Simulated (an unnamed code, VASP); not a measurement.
# One calculation of BaO, two programs

File INCAR:

```
PREC = Accurate
ENCUT = 600
EDIFF = 1E-6
ISMEAR = 0
SIGMA = 0.01
LREAL = False
LASPH = True
NELM = 120
ALGO = Normal
ISIF = 2
LWAVE = False
LCHARG = False
GGA = PS
NBANDS = 15
GGA_COMPAT = False
```

KPOINTS

```
Automatic mesh
0
Gamma
  8 8 8
```

File POSCAR:

```
BaO
1.0
    0.0000000000      2.7451861549      2.7589120857
    2.7451861549      0.0000000000      2.7589120857
    2.7451861549      2.7451861549      0.0000000000
Ba O
1 1
Direct
    0.0000000000      0.0000000000      0.0000000000
    0.5000000000      0.5000000000      0.5000000000
```

Input for the unnamed code:

```yaml
crystal:
  lattice:
    - [0.0, 2.74518615492, 2.75891208569]
    - [2.74518615492, 0.0, 2.75891208569]
    - [2.74518615492, 2.74518615492, 0.0]
  atoms:
    - { symbol: Ba, position: [0.0, 0.0, 0.0] }
    - { symbol: O, position: [0.5, 0.5, 0.5] }
kpoints:
  mp_grid: { grid: [8, 8, 8] }
scf:
  occupations: { method: fixed }
  convergence: { dr2_threshold: 1.0e-10 }
hamiltonian:
  xc: pbesol
  pseudopotentials: { kind: all_electron, lapw: { basis_error: 0.0005 } }
output:
  forces: true
  stress: true
  eigenstates:
    kpoints:
      - [0.0, 0.0, 0.0]
      - [0.0, -0.5, -0.5]
      - [-0.5, 0.0, -0.5]
      - [-0.5, -0.5, 0.0]
      - [-0.5, 0.0, 0.0]
      - [0.0, -0.5, 0.0]
      - [0.0, 0.0, -0.5]
      - [-0.5, -0.5, -0.5]
  eigenvalues: true
```

Change from the starting cell: z stretched by +0.5 %, x and y held.

Alike in both runs: task single point; functional PBEsol; k mesh 8 × 8 × 8; no spin polarisation.

|  | VASP | unnamed code |
| --- | --- | --- |
| version | VASP 6.6.1 | unnamed code |
| potentials or method | VASP PAW PBE potentials, release 64 (Ba_sv, O), cutoff 600 eV | all-electron LAPW, scalar-relativistic |
| occupations | gaussian, width 0.01 eV | fixed |

VASP gave:

```
gap on the k mesh at the Fermi level (eV)                     : 1.77
pressure (GPa)                                                : 1.4
traceless stress, the component that is largest in VASP (GPa) : -0.36
```

Q: What did the unnamed code give for the same quantities?

A: gap on the k mesh at the Fermi level (eV): 1.84; pressure (GPa): -0.4; traceless stress, the component that is largest in VASP (GPa): -0.27.

VASP's potentials were made for PBE, not for PBEsol. The unnamed code ran all-electron here, and VASP with PAW potentials.

Neither program's run includes spin-orbit coupling.

How long it took:

- unnamed code: 14 s of wall time on 1 thread of an Arm Neoverse V2, started by `dft run input.yaml --threads 1 --pin off --max-ram 3072MiB --backend cpu --events-out ev --progress --plain --runs-dir out`.

Each run was timed once on a host shared with other jobs, which can slow it. A time includes anything else that the run computed. The unnamed code was a development build. These times show the scale of the cost.
